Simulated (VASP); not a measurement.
# Pt (P6_3/mmc) in VASP: single point with PBEsol

Aim: the single point of Pt with PBEsol.

Everything below comes from runs of VASP 6.6.1. Logs are shortened: lines on timing, memory, paths and dates and some standing lists are left out, and cuts for length are marked.

## Step 1: The cell of the first run

Symmetry: P6_3/mmc, No. 194, hexagonal system. Conventional cell: a = 2.725 Å, b = 2.725 Å, c = 4.785 Å, α = 90.00°, β = 90.00°, γ = 120.00°. Pt (site symmetry -6m2) has 12 Pt at 2.73 to 2.86 Å within 3.6 Å.

This isn't the form of Pt at room conditions, which is fcc.

## Step 2: Single point, PBEsol

The input, INCAR:

```
PREC = Accurate
ENCUT = 500
EDIFF = 1E-6
ISMEAR = 0
SIGMA = 0.15
LREAL = False
LASPH = True
NELM = 120
ALGO = Normal
ISIF = 2
LWAVE = False
LCHARG = False
GGA = PS
NBANDS = 17
GGA_COMPAT = False
```

The input, KPOINTS:

```
Automatic mesh
0
Gamma
  18 18 10
```

The input, POSCAR:

```
Pt
1.0
    2.7251897179      0.0000000000      0.0000000000
   -1.3625948590      2.3600835258      0.0000000000
    0.0000000000      0.0000000000      4.7854000000
Pt
2
Direct
    0.6666666667      0.3333333333      0.7500000000
    0.3333333333      0.6666666667      0.2500000000
```

Potentials or basis: VASP PAW PBE potentials, release 64 (Pt).

Launch:

```
> cat potpaw_PBE.64/Pt/POTCAR > POTCAR
> mpirun -np 1 vasp_std > vasp.out
```

OUTCAR:

```text
PREC = Accurate
   ENCUT = 500
   EDIFF = 1E-6
   ISMEAR = 0
   LREAL = False
   LASPH = True
   NELM = 120
   ISIF = 2
   GGA = PS

 ion  position               nearest neighbor table
   1  0.667  0.333  0.750-   2 2.86   2 2.86   2 2.86   2 2.86   2 2.86   2 2.86
   2  0.333  0.667  0.250-   1 2.86   1 2.86   1 2.86   1 2.86   1 2.86   1 2.86

  LATTYP: Found a hexagonal cell.
 ALAT       =     2.7251897179
 C/A-ratio  =     1.7559878377

  Lattice vectors:

 A1 = (   2.7251897179,   0.0000000000,   0.0000000000)
 A2 = (  -1.3625948590,   2.3600835258,   0.0000000000)
 A3 = (   0.0000000000,   0.0000000000,   4.7854000000)

Analysis of symmetry for initial positions (statically):
=====================================================================
 Subroutine PRICEL returns:
 Original cell was already a primitive cell.

 Routine SETGRP: Setting up the symmetry group for a
 hexagonal supercell.

 Subroutine GETGRP returns: Found 24 space group operations
 (whereof 12 operations were pure point group operations)
 out of a pool of 24 trial point group operations.

The static configuration has the point symmetry D_3d.
 The point group associated with its full space group is D_6h.

Analysis of symmetry for dynamics (positions and initial velocities):
=====================================================================
 Subroutine PRICEL returns:
 Original cell was already a primitive cell.

 Routine SETGRP: Setting up the symmetry group for a
 hexagonal supercell.

 Subroutine GETGRP returns: Found 24 space group operations
 (whereof 12 operations were pure point group operations)
 out of a pool of 24 trial point group operations.

The dynamic configuration has the point symmetry D_3d.
 The point group associated with its full space group is D_6h.

 Subroutine INISYM returns: Found 24 space group operations
 (whereof 12 operations are pure point group operations),
 and found     1 'primitive' translations

----------------------------------------------------------------------------------------

                                     Primitive cell

  volume of cell :      30.7781

  direct lattice vectors                    reciprocal lattice vectors
     2.725189718  0.000000000  0.000000000     0.366946930  0.211856909  0.000000000
    -1.362594859  2.360083526  0.000000000     0.000000000  0.423713817  0.000000000
     0.000000000  0.000000000  4.785400000     0.000000000  0.000000000  0.208968947

  length of vectors
     2.725189718  2.725189718  4.785400000     0.423713817  0.423713817  0.208968947

[... 80 lines left out ...]
   EDIFF  = 0.1E-05   stopping-criterion for ELM
   LREAL  =      F    real-space projection
   EDIFFG = 0.1E-04   stopping-criterion for IOM
   NSW    =      0    number of steps for IOM
   IBRION =     -1    ionic relax: 0-MD 1-quasi-New 2-CG
   NFREE  =      0    steps in history (QN), initial steepest desc. (CG)
   ISIF   =      2    stress and relaxation
   ISYM   =      2    0-nonsym 1-usesym 2-fastsym
   POTIM  = 0.5000    time-step for ionic-motion
   TEBEG  =    0.0;   TEEND  =   0.0 temperature during run
   PSTRESS=    0.0 pullay stress
   NELECT =      20.0000    total number of electrons
   NUPDOWN=      -1.0000    fix difference up-down
   EMIN   =  10.00;   EMAX   =-10.00  energy-range for DOS
   EFERMI =   0.00;   METHOD = LEGACY
   ISMEAR =     0;   SIGMA  =   0.15  broadening in eV -4-tet -1-fermi 0-gaus
   EFERMI_NEDOS =   21; number of points for ismear=-14 and -15
   IALGO  =     38    algorithm
   IMIX   =      4    mixing-type and parameters
     AMIX     =   0.40;   BMIX     =  1.00
     AMIX_MAG =   1.60;   BMIX_MAG =  1.00
  volume/ion in A,a.u.               =      15.39       103.85
  Fermi-wavevector in a.u.,A,eV,Ry     =   1.417982  2.679597 27.356865  2.010673
  Thomas-Fermi vector in A             =   2.539155
   LORBIT       =      0    0 simple, 1 ext, 2 COOP (PROOUT), +10 PAW based schemes
   GGA     = PS    functional components
   LHFCALC =     F    Hartree Fock is set to
   AEXX    =    0.0000 exact exchange contribution
   IVDW    =     0    specifies the selected vdW correction
   LEPSILON=     F    determine dielectric tensor
   LRPA    =     F    only Hartree local field effects (RPA)
 non-spin polarized calculation
 Gauss-broadening in eV      SIGMA  =   0.15
  energy-cutoff  :      500.00
  volume of cell :       30.78
 maximum number of plane-waves:       807
 NGX is ok and might be reduce to    20

 number of electron      20.0000000 magnetization

 Free energy of the ion-electron system (eV)
  ---------------------------------------------------
  ext. energy  EPLUGINS =         0.00000000
  ---------------------------------------------------
  free energy    TOTEN  =       -13.80885994 eV

  energy without entropy =      -13.76964034  energy(sigma->0) =      -13.78925014

 E-fermi :  10.6772     XC(G=0): -13.5023

 val. band max:       10.6761077053   @ k =   0.3889   0.2222   0.3000
 cond. band min:      10.6832802199   @ k =   0.3333   0.1667   0.5000
 fundamental gap:      0.0071725146
 Fermi energy:        10.6772402479

 k-point     1 :       0.0000    0.0000    0.0000
  band No.  band energies     occupation
      1       0.6354      2.00000
      2       3.2808      2.00000
      3       6.4814      2.00000
      4       7.0969      2.00000
      5       7.0969      2.00000
      6       7.4613      2.00000
[... 457 lines left out ...]
      4       7.0875      2.00000
      5       7.2866      2.00000
      6       7.4215      2.00000
[... 9 lines left out ...]
     16      23.1412      0.00000
     17      24.5790      0.00000

 [... further k-points ...]

------------------------ aborting loop because EDIFF is reached ----------------------------------------

  FORCE on cell =-STRESS in cart. coord.  units (eV):
  Direction    XX          YY          ZZ          XY          YZ          ZX
  --------------------------------------------------------------------------------------
  -------------------------------------------------------------------------------------
  Total       -0.6004199     -0.6004199     -1.2840581      0.0000000      0.0000000      0.0000000
  in kB      -31.2552758    -31.2552758    -66.8425301      0.0000000      0.0000000      0.0000000
  external PRESSURE =     -43.1176939 kB  Pullay stress =       0.0000000 kB

 VOLUME and BASIS-vectors are now :
 -----------------------------------------------------------------------------
  energy-cutoff  :      500.00
  volume of cell :       30.78
      direct lattice vectors                 reciprocal lattice vectors
     2.725189718  0.000000000  0.000000000     0.366946930  0.211856909  0.000000000
    -1.362594859  2.360083526  0.000000000     0.000000000  0.423713817  0.000000000
     0.000000000  0.000000000  4.785400000     0.000000000  0.000000000  0.208968947

 POSITION                                       TOTAL-FORCE (eV/Angst)
 -----------------------------------------------------------------------------------
      1.36259      0.78669      3.58905         0.000000      0.000000      0.000000
     -0.00000      1.57339      1.19635        -0.000000     -0.000000      0.000000
 -----------------------------------------------------------------------------------
    total drift:                               -0.000000      0.000000     -0.000000

  FREE ENERGIE OF THE ION-ELECTRON SYSTEM (eV)
  ---------------------------------------------------
  free  energy   TOTEN  =       -13.8088599407 eV

  energy  without entropy=      -13.7696403420  energy(sigma->0) =      -13.78925014
```

OSZICAR:

```text
N       E                     dE             d eps       ncg     rms          rms(c)
DAV:   1     0.968505347680E+02    0.96851E+02   -0.10244E+04  7580   0.110E+03
DAV:   2    -0.129062348902E+02   -0.10976E+03   -0.10437E+03  8141   0.240E+02
DAV:   3    -0.147152231401E+02   -0.18090E+01   -0.17827E+01  9344   0.306E+01
DAV:   4    -0.147243016467E+02   -0.90785E-02   -0.90770E-02  9040   0.226E+00
DAV:   5    -0.147243893216E+02   -0.87675E-04   -0.87674E-04  9387   0.230E-01    0.179E+01
DAV:   6    -0.139012484622E+02    0.82314E+00   -0.12775E+00  7868   0.100E+01    0.917E+00
DAV:   7    -0.138177997022E+02    0.83449E-01   -0.22566E-01  8951   0.418E+00    0.306E+00
DAV:   8    -0.138094476461E+02    0.83521E-02   -0.25596E-02  8152   0.133E+00    0.944E-01
DAV:   9    -0.138088518339E+02    0.59581E-03   -0.61853E-04  8663   0.214E-01    0.743E-02
DAV:  10    -0.138088581293E+02   -0.62954E-05   -0.10644E-05  9280   0.216E-02    0.706E-03
DAV:  11    -0.138088598299E+02   -0.17006E-05   -0.68916E-07  5192   0.662E-03    0.526E-03
DAV:  12    -0.138088599407E+02   -0.11074E-06   -0.97645E-08  4036   0.283E-03
   1 F= -.13808860E+02 E0= -.13789250E+02  d E =-.392196E-01
```

Run time: 73 s. Hardware: 1 thread of Intel Xeon 8481C, shared host; peak memory 0.21 GiB.

Results:

* Free energy: -13.8089 eV
* Pressure: -4.3 GPa
* Band gap on the k mesh: zero (bands 10 and 11 overlap by 1.36 eV)

Stress tensor (GPa, compression positive):
```
-3.13  0.00  0.00
 0.00 -3.13  0.00
 0.00  0.00 -6.68
```

Levels at points of the mesh, in eV from the Fermi level:
```tsv
k point	band 7	band 8	band 9	band 10	band 11	band 12	band 13	band 14
(0.00, 0.00, 0.00)	-3.22	-1.79	-1.79	-0.98	-0.21	-0.21	4.67	15.12
(0.50, 0.00, 0.00)	-2.70	-0.01	0.37	0.57	2.31	3.84	7.33	8.83
(0.00, 0.00, 0.50)	-3.56	-3.56	-0.79	-0.79	-0.79	-0.79	11.81	11.81
(0.50, 0.00, 0.50)	-0.92	-0.92	0.48	0.48	1.65	1.65	6.68	6.68
```

Caveat: the cell stands under tension; the PAW data sets were made with another functional, which shifts forces and pressure a little; spin-orbit coupling is left out, which moves the levels of the heavy elements.
